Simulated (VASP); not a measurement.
# KCl (Fm-3m) in VASP: further runs

Runs on KCl. Level: r2SCAN. Tasks: single point.

All numbers are computed with VASP 6.6.1; they aren't measurements. Logs are shortened: lines on timing, memory, paths and dates and some standing lists are left out, and cuts for length are marked.

## 1. The cell of the first run

Symmetry: Fm-3m, No. 225, cubic system. Conventional cell: a = 5.807 Å, b = 5.807 Å, c = 5.807 Å, α = 90.00°, β = 90.00°, γ = 90.00°. K (site symmetry m-3m) has 6 Cl at 2.90 Å within 3.8 Å. Cl (site symmetry m-3m) has 6 K at 2.90 Å within 3.8 Å.

## 2. Single point, r2SCAN (strain -0.080 along x and y, -0.080 along z)

Contents of POSCAR:

```
KCl
1.0
    0.0000000000      2.9036120000      2.9036120000
    2.9036120000      0.0000000000      2.9036120000
    2.9036120000      2.9036120000      0.0000000000
K Cl
1 1
Direct
    0.0000000000      0.0000000000      0.0000000000
    0.5000000000      0.5000000000      0.5000000000
```

Contents of INCAR.step1:

```
PREC = Accurate
ENCUT = 550
ISMEAR = 0
SIGMA = 0.05
LREAL = F
LASPH = T
NELM = 120
NBANDS = 15
GGA = PE
ALGO = Normal
EDIFF = 1E-5
LWAVE = T
LCHARG = F
GGA_COMPAT = F
```

Contents of INCAR.step2:

```
PREC = Accurate
ENCUT = 550
EDIFF = 1E-6
ISMEAR = 0
SIGMA = 0.05
LREAL = F
LASPH = T
NELM = 120
ALGO = Normal
ISIF = 2
LWAVE = F
LCHARG = F
METAGGA = R2SCAN
LMIXTAU = T
NBANDS = 15
ISTART = 1
GGA_COMPAT = F
```

Contents of KPOINTS:

```
regular mesh
0
Gamma
  6 6 6
```

Potentials or basis: VASP PAW PBE potentials, release 64 (K_sv, Cl).

Launch:

```bash
cat potpaw_PBE.64/K_sv/POTCAR potpaw_PBE.64/Cl/POTCAR > POTCAR
cp INCAR.step1 INCAR
mpirun -np 1 vasp_std > vasp.out
cp INCAR.step2 INCAR
mpirun -np 1 vasp_std > vasp.out
```

OUTCAR:

```text
PREC = Accurate
   ENCUT = 550
   EDIFF = 1E-6
   ISMEAR = 0
   LREAL = F
   LASPH = T
   NELM = 120
   ISIF = 2
   METAGGA = R2SCAN
   ISTART = 1

 ion  position               nearest neighbor table
   1  0.000  0.000  0.000-   2 2.90   2 2.90   2 2.90   2 2.90   2 2.90   2 2.90
   2  0.500  0.500  0.500-   1 2.90   1 2.90   1 2.90   1 2.90   1 2.90   1 2.90

  LATTYP: Found a face centered cubic cell.
 ALAT       =     5.8072240000

  Lattice vectors:

 A1 = (   0.0000000000,   2.9036120000,   2.9036120000)
 A2 = (   2.9036120000,   0.0000000000,   2.9036120000)
 A3 = (   2.9036120000,   2.9036120000,   0.0000000000)

Analysis of symmetry for initial positions (statically):
=====================================================================
 Subroutine PRICEL returns:
 Original cell was already a primitive cell.

 Routine SETGRP: Setting up the symmetry group for a
 face centered cubic supercell.

 Subroutine GETGRP returns: Found 48 space group operations
 (whereof 48 operations were pure point group operations)
 out of a pool of 48 trial point group operations.

The static configuration has the point symmetry O_h .

Analysis of symmetry for dynamics (positions and initial velocities):
=====================================================================
 Subroutine PRICEL returns:
 Original cell was already a primitive cell.

 Routine SETGRP: Setting up the symmetry group for a
 face centered cubic supercell.

 Subroutine GETGRP returns: Found 48 space group operations
 (whereof 48 operations were pure point group operations)
 out of a pool of 48 trial point group operations.

The dynamic configuration has the point symmetry O_h .

 Subroutine INISYM returns: Found 48 space group operations
 (whereof 48 operations are pure point group operations),
 and found     1 'primitive' translations

----------------------------------------------------------------------------------------

                                     Primitive cell

  volume of cell :      48.9605

  direct lattice vectors                    reciprocal lattice vectors
     0.000000000  2.903612000  2.903612000    -0.172199316  0.172199316  0.172199316
     2.903612000  0.000000000  2.903612000     0.172199316 -0.172199316  0.172199316
     2.903612000  2.903612000  0.000000000     0.172199316  0.172199316 -0.172199316

  length of vectors
     4.106327470  4.106327470  4.106327470     0.298257964  0.298257964  0.298257964

  position of ions in fractional coordinates (direct lattice)
     0.000000000  0.000000000  0.000000000
     0.500000000  0.500000000  0.500000000

  ion indices of the primitive-cell ions
   primitive index   ion index
                 1           1
                 2           2

----------------------------------------------------------------------------------------

 KPOINTS: regular mesh

Automatic generation of k-mesh.
 Grid dimensions read from file:
 generate k-points for:    6    6    6

 Generating k-lattice:

  Cartesian coordinates                     Fractional coordinates (reciprocal lattice)
    -0.028699886  0.028699886  0.028699886     0.166666667  0.000000000  0.000000000
     0.028699886 -0.028699886  0.028699886     0.000000000  0.166666667  0.000000000
     0.028699886  0.028699886 -0.028699886     0.000000000  0.000000000  0.166666667

  Length of vectors
     0.049709661  0.049709661  0.049709661

  Shift w.r.t. Gamma in fractional coordinates (k-lattice)
     0.000000000  0.000000000  0.000000000

 Subroutine IBZKPT returns following result:
 ===========================================

 Found     16 irreducible k-points:

 Following reciprocal coordinates:
            Coordinates               Weight
  0.000000  0.000000  0.000000      1.000000
  0.166667  0.000000  0.000000      8.000000
  0.333333  0.000000  0.000000      8.000000
  0.500000  0.000000  0.000000      4.000000
  0.166667  0.166667  0.000000      6.000000
  0.333333  0.166667  0.000000     24.000000
[... 8 lines left out ...]
 -0.333333  0.333333  0.166667     24.000000
 -0.333333  0.500000  0.166667     12.000000
   k-points           NKPTS =     16   k-points in BZ     NKDIM =     16   number of bands    NBANDS=     15
   number of dos      NEDOS =    301   number of ions     NIONS =      2
   total plane-waves  NPLWV =  32768
   dimension x,y,z NGX =    32 NGY =   32 NGZ =   32
   dimension x,y,z NGXF=    64 NGYF=   64 NGZF=   64
   ions per type =               1   1
   NGX,Y,Z   is equivalent  to a cutoff of  12.96, 12.96, 12.96 a.u.
   NGXF,Y,Z  is equivalent  to a cutoff of  25.91, 25.91, 25.91 a.u.
 SYSTEM =  unknown system
   PREC   = accura    normal or accurate (medium, high low for compatibility)
   ISTART =      1    job   : 0-new  1-cont  2-samecut
   ICHARG =      0    charge: 1-file 2-atom 10-const
   ISPIN  =      1    spin polarized calculation?
   LNONCOLLINEAR =      F non collinear calculations
   LSORBIT =      F    spin-orbit coupling
   LASPH  =      T    aspherical Exc in radial PAW
   ENCUT  =  550.0 eV  40.42 Ry    6.36 a.u.   7.85  7.85  7.85*2*pi/ulx,y,z
   NELM   =    120;   NELMIN=  2; NELMDL=  0     # of ELM steps
   EDIFF  = 0.1E-05   stopping-criterion for ELM
   LREAL  =      F    real-space projection
   EDIFFG = 0.1E-04   stopping-criterion for IOM
   NSW    =      0    number of steps for IOM
   IBRION =     -1    ionic relax: 0-MD 1-quasi-New 2-CG
   NFREE  =      0    steps in history (QN), initial steepest desc. (CG)
   ISIF   =      2    stress and relaxation
   ISYM   =      2    0-nonsym 1-usesym 2-fastsym
   POTIM  = 0.5000    time-step for ionic-motion
   TEBEG  =    0.0;   TEEND  =   0.0 temperature during run
   PSTRESS=    0.0 pullay stress
   NELECT =      16.0000    total number of electrons
   NUPDOWN=      -1.0000    fix difference up-down
   EMIN   =  10.00;   EMAX   =-10.00  energy-range for DOS
   EFERMI =   0.00;   METHOD = LEGACY
   ISMEAR =     0;   SIGMA  =   0.05  broadening in eV -4-tet -1-fermi 0-gaus
   EFERMI_NEDOS =   21; number of points for ismear=-14 and -15
   IALGO  =     38    algorithm
   IMIX   =      4    mixing-type and parameters
     AMIX     =   0.40;   BMIX     =  1.00
     AMIX_MAG =   1.60;   BMIX_MAG =  1.00
  volume/ion in A,a.u.               =      24.48       165.20
  Fermi-wavevector in a.u.,A,eV,Ry     =   1.127629  2.130910 17.300450  1.271547
  Thomas-Fermi vector in A             =   2.264316
   LORBIT       =      0    0 simple, 1 ext, 2 COOP (PROOUT), +10 PAW based schemes
   METAGGA = R2SCAN    functional components
   LHFCALC =     F    Hartree Fock is set to
   AEXX    =    0.0000 exact exchange contribution
   IVDW    =     0    specifies the selected vdW correction
   LEPSILON=     F    determine dielectric tensor
   LRPA    =     F    only Hartree local field effects (RPA)
 non-spin polarized calculation
 Gauss-broadening in eV      SIGMA  =   0.05
  energy-cutoff  :      550.00
  volume of cell :       48.96
 maximum number of plane-waves:      1459
   NGX = 15   NGY = 15   NGZ = 15

 number of electron      16.0000002 magnetization

 Free energy of the ion-electron system (eV)
  ---------------------------------------------------
  ext. energy  EPLUGINS =         0.00000000
  ---------------------------------------------------
  free energy    TOTEN  =       -16.22574058 eV

  energy without entropy =      -16.22574058  energy(sigma->0) =      -16.22574058

 E-fermi :  -0.7951     XC(G=0):  -9.0798

 val. band max:       -1.1019218324   @ k =   0.0000   0.0000   0.0000
 cond. band min:       5.5642967851   @ k =   0.5000   0.5000   0.0000
 fundamental gap:      6.6662186175
 Fermi energy:        -0.7951242952

 k-point     1 :       0.0000    0.0000    0.0000
  band No.  band energies     occupation
      1     -28.8802      2.00000
      2     -14.1159      2.00000
      3     -11.5705      2.00000
      4     -11.5705      2.00000
      5     -11.5705      2.00000
      6      -1.1019      2.00000
      7      -1.1019      2.00000
      8      -1.1019      2.00000
      9       5.7303      0.00000
     10       7.9067      0.00000
     11       7.9067      0.00000
     12       7.9067      0.00000
     13       9.0983      0.00000
     14       9.0983      0.00000
     15      13.1288      0.00000

 k-point     2 :       0.1667    0.0000    0.0000
  band No.  band energies     occupation
      1     -28.8712      2.00000
      2     -14.2070      2.00000
      3     -11.5737      2.00000
      4     -11.5737      2.00000
      5     -11.4525      2.00000
      6      -1.5587      2.00000
      7      -1.2586      2.00000
      8      -1.2586      2.00000
      9       6.4963      0.00000
     10       7.7721      0.00000
     11       8.3613      0.00000
     12       8.3613      0.00000
     13       9.6673      0.00000
     14       9.6673      0.00000
     15      14.4107      0.00000

 k-point     3 :       0.3333    0.0000    0.0000
  band No.  band energies     occupation
      1     -28.8531      2.00000
      2     -14.3710      2.00000
      3     -11.5800      2.00000
      4     -11.5800      2.00000
      5     -11.2312      2.00000
      6      -2.3180      2.00000
      7      -1.5474      2.00000
      8      -1.5474      2.00000
      9       7.3954      0.00000
     10       8.5106      0.00000
     11       9.6136      0.00000
     12       9.6136      0.00000
     13      11.0909      0.00000
     14      11.0909      0.00000
     15      14.2304      0.00000
[... 199 lines left out ...]
 k-point    15 :      -0.3333    0.3333    0.1667
  band No.  band energies     occupation
      1     -28.8364      2.00000
      2     -14.2117      2.00000
      3     -11.7597      2.00000
      4     -11.7164      2.00000
      5     -11.3627      2.00000
      6      -2.1164      2.00000
      7      -1.6915      2.00000
      8      -1.6405      2.00000
      9       7.7849      0.00000
     10       8.0353      0.00000
     11      10.6612      0.00000
     12      10.8093      0.00000
     13      11.7552      0.00000
     14      12.8217      0.00000
     15      13.0789      0.00000

 k-point    16 :      -0.3333    0.5000    0.1667
  band No.  band energies     occupation
      1     -28.8340      2.00000
      2     -14.0801      2.00000
      3     -11.8706      2.00000
      4     -11.7617      2.00000
      5     -11.4747      2.00000
      6      -1.8073      2.00000
      7      -1.7453      2.00000
      8      -1.5491      2.00000
      9       6.6080      0.00000
     10       9.0918      0.00000
     11      10.0274      0.00000
     12      10.9806      0.00000
     13      11.6285      0.00000
     14      12.3325      0.00000
     15      13.4717      0.00000

------------------------ aborting loop because EDIFF is reached ----------------------------------------

  FORCE on cell =-STRESS in cart. coord.  units (eV):
  Direction    XX          YY          ZZ          XY          YZ          ZX
  --------------------------------------------------------------------------------------
  -------------------------------------------------------------------------------------
  Total        2.5833501      2.5833501      2.5833501      0.0000000      0.0000000     -0.0000000
  in kB       84.5372490     84.5372490     84.5372490      0.0000000      0.0000000     -0.0000000
  external PRESSURE =      84.5372490 kB  Pullay stress =       0.0000000 kB

 VOLUME and BASIS-vectors are now :
 -----------------------------------------------------------------------------
  energy-cutoff  :      550.00
  volume of cell :       48.96
      direct lattice vectors                 reciprocal lattice vectors
     0.000000000  2.903612000  2.903612000    -0.172199316  0.172199316  0.172199316
     2.903612000  0.000000000  2.903612000     0.172199316 -0.172199316  0.172199316
     2.903612000  2.903612000  0.000000000     0.172199316  0.172199316 -0.172199316

 POSITION                                       TOTAL-FORCE (eV/Angst)
 -----------------------------------------------------------------------------------
      0.00000      0.00000      0.00000        -0.000000      0.000000     -0.000000
      2.90361      2.90361      2.90361         0.000000     -0.000000      0.000000
 -----------------------------------------------------------------------------------
    total drift:                                0.000000     -0.000000     -0.000000

  FREE ENERGIE OF THE ION-ELECTRON SYSTEM (eV)
  ---------------------------------------------------
  free  energy   TOTEN  =       -16.2257405798 eV

  energy  without entropy=      -16.2257405798  energy(sigma->0) =      -16.22574058
```

Run time: 36 s. Hardware: 1 thread of Intel Xeon Platinum 8488C (Sapphire Rapids), shared host; peak memory 0.18 GiB.

What came out:

```yaml
Free_energy: -16.2257 eV
Pressure: 8.5 GPa
Band_gap_on_the_k_mesh: 6.67 eV (least direct gap 6.83 eV)
```

Levels at points of the mesh, in eV from the valence-band top:
```
           k point  band 4  band 5  band 6  band 7  band 8  band 9  band 10  band 11  band 12  band 13
(0.00, 0.00, 0.00)  -10.47  -10.47    0.00    0.00    0.00    6.83     9.01     9.01     9.01    10.20
(0.50, 0.00, 0.00)  -10.48  -10.02   -1.55   -0.58   -0.58    8.82    10.16    12.06    12.06    13.00
(0.50, 0.50, 0.00)  -10.61  -10.61   -0.79   -0.26   -0.26    6.67    10.42    11.46    12.29    12.55
```

Caveat: the cell differs from its parent crystal (strain -0.080 along x and y, -0.080 along z); the cell stands under pressure; the PAW data sets were made with another functional, which shifts forces and pressure a little. A k mesh can miss the band edges.

## 3. Single point, r2SCAN (strain -0.040 along x and y, -0.040 along z)

Contents of POSCAR:

```
KCl
1.0
    0.0000000000      3.0298560000      3.0298560000
    3.0298560000      0.0000000000      3.0298560000
    3.0298560000      3.0298560000      0.0000000000
K Cl
1 1
Direct
    0.0000000000      0.0000000000      0.0000000000
    0.5000000000      0.5000000000      0.5000000000
```

Contents of INCAR.step1:

```
PREC     = Accurate       # precision mode
ENCUT    = 550            # plane-wave cutoff, eV
ISMEAR   = 0              # smearing method
SIGMA    = 0.05           # smearing width, eV
LREAL    = False          # projectors in reciprocal space
LASPH    = True           # aspherical terms in the spheres
NELM     = 120            # most SCF steps
NBANDS   = 15             # bands
GGA      = PE             # functional
ALGO     = Normal         # electronic algorithm
EDIFF    = 1E-5           # SCF threshold, eV
LWAVE    = True           # write WAVECAR
LCHARG   = False          # write CHGCAR
GGA_COMPAT= False
```

Contents of INCAR.step2:

```
PREC     = Accurate       # precision mode
ENCUT    = 550            # plane-wave cutoff, eV
EDIFF    = 1E-6           # SCF threshold, eV
ISMEAR   = 0              # smearing method
SIGMA    = 0.05           # smearing width, eV
LREAL    = False          # projectors in reciprocal space
LASPH    = True           # aspherical terms in the spheres
NELM     = 120            # most SCF steps
ALGO     = Normal         # electronic algorithm
ISIF     = 2              # what is computed and relaxed
LWAVE    = False          # write WAVECAR
LCHARG   = True           # write CHGCAR
METAGGA  = R2SCAN         # meta-GGA
LMIXTAU  = True         
LELF     = True           # ELF
LVHAR    = True         
NBANDS   = 15             # bands
ISTART   = 1            
GGA_COMPAT= False
```

Contents of KPOINTS:

```
Automatic mesh
0
Gamma
  6 6 6
```

Potentials or basis: VASP PAW PBE potentials, release 64 (K_sv, Cl).

Launch:

```bash
cat potpaw_PBE.64/K_sv/POTCAR potpaw_PBE.64/Cl/POTCAR > POTCAR
cp INCAR.step1 INCAR
mpirun -np 1 vasp_std > vasp.out
cp INCAR.step2 INCAR
mpirun -np 1 vasp_std > vasp.out
```

Run time: 61 s. Hardware: 1 thread of Intel Xeon Platinum 8488C (Sapphire Rapids), shared host; peak memory 0.21 GiB.

It converged, with:

```
Free energy            : -16.4515 eV
Pressure               : 2.9 GPa
Band gap on the k mesh : 6.26 eV
```

Levels at points of the mesh, in eV from the valence-band top:
| k point | band 5 | band 6 | band 7 | band 8 | band 9 | band 10 | band 11 | band 12 |
| --- | --- | --- | --- | --- | --- | --- | --- | --- |
| (0.00, 0.00, 0.00) | -10.70 | 0.00 | 0.00 | 0.00 | 6.26 | 9.06 | 9.06 | 9.06 |
| (0.50, 0.00, 0.00) | -10.40 | -1.26 | -0.42 | -0.42 | 8.46 | 9.69 | 11.68 | 11.68 |
| (0.50, 0.50, 0.00) | -10.79 | -0.74 | -0.25 | -0.25 | 6.90 | 9.76 | 11.30 | 11.41 |

Caveat: the cell differs from its parent crystal (strain -0.040 along x and y, -0.040 along z); the PAW data sets were made with another functional, which shifts forces and pressure a little.

## 4. Single point, r2SCAN (strain +0.040 along x and y, +0.040 along z)

Contents of POSCAR:

```
KCl
1.0
    0.0000000000      3.2823440000      3.2823440000
    3.2823440000      0.0000000000      3.2823440000
    3.2823440000      3.2823440000      0.0000000000
K Cl
1 1
Direct
    0.0000000000      0.0000000000      0.0000000000
    0.5000000000      0.5000000000      0.5000000000
```

Contents of INCAR.step1:

```
ALGO = Normal
EDIFF = 1E-5
ENCUT = 550
GGA = PE
GGA_COMPAT = F
ISMEAR = 0
LASPH = T
LCHARG = F
LREAL = F
LWAVE = T
NBANDS = 15
NELM = 120
PREC = Accurate
SIGMA = 0.05
```

Contents of INCAR.step2:

```
ALGO = Normal
EDIFF = 1E-6
ENCUT = 550
GGA_COMPAT = F
ISIF = 2
ISMEAR = 0
ISTART = 1
LASPH = T
LCHARG = F
LMIXTAU = T
LREAL = F
LWAVE = F
METAGGA = R2SCAN
NBANDS = 15
NELM = 120
PREC = Accurate
SIGMA = 0.05
```

Contents of KPOINTS:

```
k-points
0
Gamma
  6 6 6
```

Launch:

```bash
cat potpaw_PBE.64/K_sv/POTCAR potpaw_PBE.64/Cl/POTCAR > POTCAR
cp INCAR.step1 INCAR
mpirun -np 1 vasp_std > vasp.out
cp INCAR.step2 INCAR
mpirun -np 1 vasp_std > vasp.out
```

Wall time 53 s (1 thread of Intel Xeon Platinum 8488C (Sapphire Rapids), shared host); peak memory 0.21 GiB.

Results (log left out):

```
Free energy            : -16.4554 eV
Pressure               : -1.8 GPa
Band gap on the k mesh : 5.41 eV
```

Levels at points of the mesh, in eV from the valence-band top:
```tsv
k point	band 5	band 6	band 7	band 8	band 9	band 10	band 11	band 12
(0.00, 0.00, 0.00)	-11.29	0.00	0.00	0.00	5.41	8.95	8.95	8.95
(0.50, 0.00, 0.00)	-11.13	-0.84	-0.23	-0.23	7.76	8.73	10.90	10.90
(0.50, 0.50, 0.00)	-11.32	-0.58	-0.20	-0.20	7.11	8.64	9.95	10.85
```

Caveat: the cell differs from its parent crystal (strain +0.040 along x and y, +0.040 along z); the PAW data sets were made with another functional, which shifts forces and pressure a little.

(Part 1 of 2 ends here.)
